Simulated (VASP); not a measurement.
# HgTe (P3_121) in VASP: notebook

HgTe is run at these levels: PBEsol; tasks: single point.

Everything below comes from runs of VASP 6.6.1. Logs are shortened: lines on timing, memory, paths and dates and some standing lists are left out, and cuts for length are marked.

## Step 1: The cell of the first run

Symmetry: P3_121, No. 152, trigonal system. Conventional cell: a = 4.468 Å, b = 4.468 Å, c = 10.217 Å, α = 90.00°, β = 90.00°, γ = 120.00°. Within 3.6 Å of Hg (site symmetry 2) lie 6 Te at 2.73 to 3.59 Å. Te (site symmetry 2) has 6 Hg at 2.73 to 3.59 Å within 3.6 Å.

## Step 2: Single point, PBEsol (biaxial strain in the a-b plane: -1.0 %)

INCAR

```
ALGO = Normal
EDIFF = 1E-6
ENCUT = 520
GGA = PS
ISIF = 2
ISMEAR = 0
LASPH = T
LCHARG = F
LREAL = F
LWAVE = F
NBANDS = 36
NELM = 80
PREC = Accurate
SIGMA = 0.02
```

KPOINTS

```
k-points
0
Gamma
  12 12 4
```

POSCAR

```
HgTe
1.0
    4.4677836136      0.0000000000      0.0000000000
   -2.2338918068      3.8692141080      0.0000000000
    0.0000000000      0.0000000000     10.2172557789
Hg Te
3 3
Direct
    0.3556896463      0.3556896463      0.0000000000
    0.0000000000      0.6443103537      0.6666666667
    0.6443103537      0.0000000000      0.3333333333
    0.4587185877      0.4587185877      0.5000000000
    0.0000000000      0.5412814123      0.1666666667
    0.5412814123      0.0000000000      0.8333333333
```

Potentials or basis: VASP PAW PBE potentials, release 64 (Hg, Te).

Command:

```console
$ cat potpaw_PBE.64/Hg/POTCAR potpaw_PBE.64/Te/POTCAR > POTCAR
$ mpirun -np 1 vasp_std > vasp.out
```

OUTCAR:

```text
EDIFF = 1E-6
   ENCUT = 520
   GGA = PS
   ISIF = 2
   ISMEAR = 0
   LASPH = T
   LREAL = F
   NELM = 80
   PREC = Accurate

 ion  position               nearest neighbor table
   1  0.356  0.356  0.000-   5 2.73   6 2.73   5 3.08   6 3.08   6 3.59   5 3.59
   2  0.000  0.644  0.667-   6 2.73   4 2.73   6 3.08   4 3.08   6 3.59   4 3.59
   3  0.644  0.000  0.333-   5 2.73   4 2.73   5 3.08   4 3.08   5 3.59   4 3.59
   4  0.459  0.459  0.500-   2 2.73   3 2.73   2 3.08   3 3.08   3 3.59   2 3.59
   5  0.000  0.541  0.167-   3 2.73   1 2.73   3 3.08   1 3.08   3 3.59   1 3.59
   6  0.541  0.000  0.833-   2 2.73   1 2.73   2 3.08   1 3.08   2 3.59   1 3.59

  LATTYP: Found a hexagonal cell.
 ALAT       =     4.4677836136
 C/A-ratio  =     2.2868734618

  Lattice vectors:

 A1 = (   4.4677836136,   0.0000000000,   0.0000000000)
 A2 = (  -2.2338918068,   3.8692141080,   0.0000000000)
 A3 = (   0.0000000000,   0.0000000000,  10.2172557789)

Analysis of symmetry for initial positions (statically):
=====================================================================
 Subroutine PRICEL returns:
 Original cell was already a primitive cell.

 Routine SETGRP: Setting up the symmetry group for a
 hexagonal supercell.

 Subroutine GETGRP returns: Found  6 space group operations
 (whereof  2 operations were pure point group operations)
 out of a pool of 24 trial point group operations.

The static configuration has the point symmetry C_2 .
 The point group associated with its full space group is D_3 .

Analysis of symmetry for dynamics (positions and initial velocities):
=====================================================================
 Subroutine PRICEL returns:
 Original cell was already a primitive cell.

 Routine SETGRP: Setting up the symmetry group for a
 hexagonal supercell.

 Subroutine GETGRP returns: Found  6 space group operations
 (whereof  2 operations were pure point group operations)
 out of a pool of 24 trial point group operations.

The dynamic configuration has the point symmetry C_2 .
 The point group associated with its full space group is D_3 .

 Subroutine INISYM returns: Found  6 space group operations
 (whereof  2 operations are pure point group operations),
 and found     1 'primitive' translations

----------------------------------------------------------------------------------------

                                     Primitive cell

  volume of cell :     176.6238

  direct lattice vectors                    reciprocal lattice vectors
     4.467783614  0.000000000  0.000000000     0.223824627  0.129225209  0.000000000
    -2.233891807  3.869214108  0.000000000     0.000000000  0.258450417  0.000000000
     0.000000000  0.000000000 10.217255779     0.000000000  0.000000000  0.097873639

  length of vectors
     4.467783614  4.467783614 10.217255779     0.258450417  0.258450417  0.097873639

  position of ions in fractional coordinates (direct lattice)
     0.355689646  0.355689646  0.000000000
     0.000000000  0.644310354  0.666666667
     0.644310354  0.000000000  0.333333333
     0.458718588  0.458718588  0.500000000
     0.000000000  0.541281412  0.166666667
     0.541281412  0.000000000  0.833333333

  ion indices of the primitive-cell ions
   primitive index   ion index
                 1           1
                 2           2
                 3           3
                 4           4
                 5           5
                 6           6

----------------------------------------------------------------------------------------

 KPOINTS: k-points

Automatic generation of k-mesh.
 Grid dimensions read from file:
 generate k-points for:   12   12    4

 Generating k-lattice:

  Cartesian coordinates                     Fractional coordinates (reciprocal lattice)
     0.018652052  0.010768767  0.000000000     0.083333333 -0.000000000  0.000000000
     0.000000000  0.021537535  0.000000000     0.000000000  0.083333333  0.000000000
     0.000000000  0.000000000  0.024468410     0.000000000  0.000000000  0.250000000

  Length of vectors
     0.021537535  0.021537535  0.024468410

  Shift w.r.t. Gamma in fractional coordinates (k-lattice)
     0.000000000  0.000000000  0.000000000

 Subroutine IBZKPT returns following result:
 ===========================================

 Found     69 irreducible k-points:

 Following reciprocal coordinates:
            Coordinates               Weight
  0.000000  0.000000  0.000000      1.000000
  0.083333  0.000000  0.000000      6.000000
  0.166667  0.000000  0.000000      6.000000
  0.250000  0.000000  0.000000      6.000000
  0.333333  0.000000  0.000000      6.000000
  0.416667  0.000000  0.000000      6.000000
[... 16 lines left out ...]
  0.166667  0.000000  0.250000      6.000000
  0.000000  0.166667  0.250000      6.000000
 [... further k-points ...]
   k-points           NKPTS =     69   k-points in BZ     NKDIM =     69   number of bands    NBANDS=     36
   number of dos      NEDOS =    301   number of ions     NIONS =      6
   total plane-waves  NPLWV = 103680
   dimension x,y,z NGX =    36 NGY =   36 NGZ =   80
   dimension x,y,z NGXF=    72 NGYF=   72 NGZF=  160
   ions per type =               3   3
   NGX,Y,Z   is equivalent  to a cutoff of  13.40, 13.40, 13.02 a.u.
   NGXF,Y,Z  is equivalent  to a cutoff of  26.79, 26.79, 26.03 a.u.
 SYSTEM =  unknown system
   PREC   = accura    normal or accurate (medium, high low for compatibility)
   ISTART =      0    job   : 0-new  1-cont  2-samecut
   ICHARG =      2    charge: 1-file 2-atom 10-const
   ISPIN  =      1    spin polarized calculation?
   LNONCOLLINEAR =      F non collinear calculations
   LSORBIT =      F    spin-orbit coupling
   LASPH  =      T    aspherical Exc in radial PAW
   ENCUT  =  520.0 eV  38.22 Ry    6.18 a.u.   8.31  8.31 19.00*2*pi/ulx,y,z
   NELM   =     80;   NELMIN=  2; NELMDL= -5     # of ELM steps
   EDIFF  = 0.1E-05   stopping-criterion for ELM
   LREAL  =      F    real-space projection
   EDIFFG = 0.1E-04   stopping-criterion for IOM
   NSW    =      0    number of steps for IOM
   IBRION =     -1    ionic relax: 0-MD 1-quasi-New 2-CG
   NFREE  =      0    steps in history (QN), initial steepest desc. (CG)
   ISIF   =      2    stress and relaxation
   ISYM   =      2    0-nonsym 1-usesym 2-fastsym
   POTIM  = 0.5000    time-step for ionic-motion
   TEBEG  =    0.0;   TEEND  =   0.0 temperature during run
   PSTRESS=    0.0 pullay stress
   NELECT =      54.0000    total number of electrons
   NUPDOWN=      -1.0000    fix difference up-down
   EMIN   =  10.00;   EMAX   =-10.00  energy-range for DOS
   EFERMI =   0.00;   METHOD = LEGACY
   ISMEAR =     0;   SIGMA  =   0.02  broadening in eV -4-tet -1-fermi 0-gaus
   EFERMI_NEDOS =   21; number of points for ismear=-14 and -15
   IALGO  =     38    algorithm
   IMIX   =      4    mixing-type and parameters
     AMIX     =   0.40;   BMIX     =  1.00
     AMIX_MAG =   1.60;   BMIX_MAG =  1.00
  volume/ion in A,a.u.               =      29.44       198.65
  Fermi-wavevector in a.u.,A,eV,Ry     =   1.102867  2.084116 16.548970  1.216315
  Thomas-Fermi vector in A             =   2.239316
   LORBIT       =      0    0 simple, 1 ext, 2 COOP (PROOUT), +10 PAW based schemes
   GGA     = PS    functional components
   LHFCALC =     F    Hartree Fock is set to
   AEXX    =    0.0000 exact exchange contribution
   IVDW    =     0    specifies the selected vdW correction
   LEPSILON=     F    determine dielectric tensor
   LRPA    =     F    only Hartree local field effects (RPA)
 non-spin polarized calculation
 Gauss-broadening in eV      SIGMA  =   0.02
  energy-cutoff  :      520.00
  volume of cell :      176.62
 maximum number of plane-waves:      4782
 NGX is ok and might be reduce to    36
   NGX = 17   NGY = 17   NGZ = 37

 number of electron      54.0000000 magnetization

 Free energy of the ion-electron system (eV)
  ---------------------------------------------------
  ext. energy  EPLUGINS =         0.00000000
  ---------------------------------------------------
  free energy    TOTEN  =       -12.87553035 eV

  energy without entropy =      -12.87553035  energy(sigma->0) =      -12.87553035

 E-fermi :   4.2675     XC(G=0):  -9.7935

 val. band max:        4.1558172433   @ k =   0.0000   0.0000   0.5000
 cond. band min:       4.5016998722   @ k =   0.0000   0.0000   0.0000
 fundamental gap:      0.3458826289
 Fermi energy:         4.2675347612

 k-point     1 :       0.0000    0.0000    0.0000
  band No.  band energies     occupation
      1      -8.2647      2.00000
      2      -7.3277      2.00000
      3      -7.3277      2.00000
      4      -3.4060      2.00000
      5      -3.4060      2.00000
      6      -3.1527      2.00000
[... 28 lines left out ...]
     35       8.5856      0.00000
     36       9.5191      0.00000

 k-point     2 :       0.0833    0.0000    0.0000
  band No.  band energies     occupation
      1      -8.2216      2.00000
      2      -7.3172      2.00000
      3      -7.3071      2.00000
      4      -3.4201      2.00000
      5      -3.4159      2.00000
      6      -3.1732      2.00000
[... 28 lines left out ...]
     35       8.8629      0.00000
     36       9.8925      0.00000

 k-point     3 :       0.1667    0.0000    0.0000
  band No.  band energies     occupation
      1      -8.0976      2.00000
      2      -7.2908      2.00000
      3      -7.2496      2.00000
      4      -3.4408      2.00000
      5      -3.4228      2.00000
      6      -3.1631      2.00000
[... 28 lines left out ...]
     35       9.1343      0.00000
     36       9.5317      0.00000
[... 742 lines left out ...]
 k-point    23 :       0.1667    0.0000    0.2500
  band No.  band energies     occupation
      1      -8.0388      2.00000
      2      -7.5799      2.00000
      3      -7.0003      2.00000
      4      -3.6149      2.00000
      5      -3.2631      2.00000
      6      -3.1541      2.00000
[... 28 lines left out ...]
     35       9.1268      0.00000
     36       9.3033      0.00000

 k-point    24 :       0.0000    0.1667    0.2500
  band No.  band energies     occupation
      1      -8.0335      2.00000
      2      -7.5950      2.00000
      3      -6.9872      2.00000
      4      -3.6170      2.00000
      5      -3.2723      2.00000
      6      -3.1798      2.00000
[... 28 lines left out ...]
     35       9.2361      0.00000
     36       9.8121      0.00000

 [... further k-points ...]
[... 5 lines left out ...]
  --------------------------------------------------------------------------------------
  -------------------------------------------------------------------------------------
  Total        1.0804393      1.0804393      0.7318996      0.0000000     -0.0000000      0.0000000
  in kB        9.8008058      9.8008058      6.6391573      0.0000000     -0.0000000      0.0000000
  external PRESSURE =       8.7469230 kB  Pullay stress =       0.0000000 kB

 VOLUME and BASIS-vectors are now :
 -----------------------------------------------------------------------------
  energy-cutoff  :      520.00
  volume of cell :      176.62
      direct lattice vectors                 reciprocal lattice vectors
     4.467783614  0.000000000  0.000000000     0.223824627  0.129225209  0.000000000
    -2.233891807  3.869214108  0.000000000     0.000000000  0.258450417  0.000000000
     0.000000000  0.000000000 10.217255779     0.000000000  0.000000000  0.097873639

 POSITION                                       TOTAL-FORCE (eV/Angst)
 -----------------------------------------------------------------------------------
      0.79457      1.37624      0.00000         0.005189      0.008987      0.000000
     -1.43932      2.49297      6.81150         0.005189     -0.008987     -0.000000
      2.87864      0.00000      3.40575        -0.010377      0.000000      0.000000
      1.02473      1.77488      5.10863        -0.056414     -0.097712      0.000000
     -1.20916      2.09433      1.70288        -0.056414      0.097712      0.000000
      2.41833      0.00000      8.51438         0.112829      0.000000      0.000000
 -----------------------------------------------------------------------------------
    total drift:                                0.000002      0.000004      0.000000

  FREE ENERGIE OF THE ION-ELECTRON SYSTEM (eV)
  ---------------------------------------------------
  free  energy   TOTEN  =       -12.8755303539 eV

  energy  without entropy=      -12.8755303539  energy(sigma->0) =      -12.87553035
```

It took 7.2 min on 1 thread of Intel Xeon 6975P-C (Granite Rapids), shared host; peak memory 0.53 GiB.

What came out:

- Free energy: -12.8755 eV
- Pressure: 0.9 GPa
- Largest force: 0.113 eV/Å
- Band gap on the k mesh: 0.35 eV, indirect (least direct gap 0.58 eV)

Forces in eV/Å, atoms in the order of the input:
```
Hg   0.005  0.009  0.000
Hg   0.005 -0.009  0.000
Hg  -0.010  0.000  0.000
Te  -0.056 -0.098  0.000
Te  -0.056  0.098  0.000
Te   0.113  0.000  0.000
```

Caveat: the cell differs from its parent crystal (biaxial strain in the a-b plane: -1.0 %); the PAW data sets were made with another functional, which shifts forces and pressure a little; spin-orbit coupling is left out, which moves the levels of the heavy elements. A k mesh can miss the band edges.

(Part 1 of 2 ends here.)
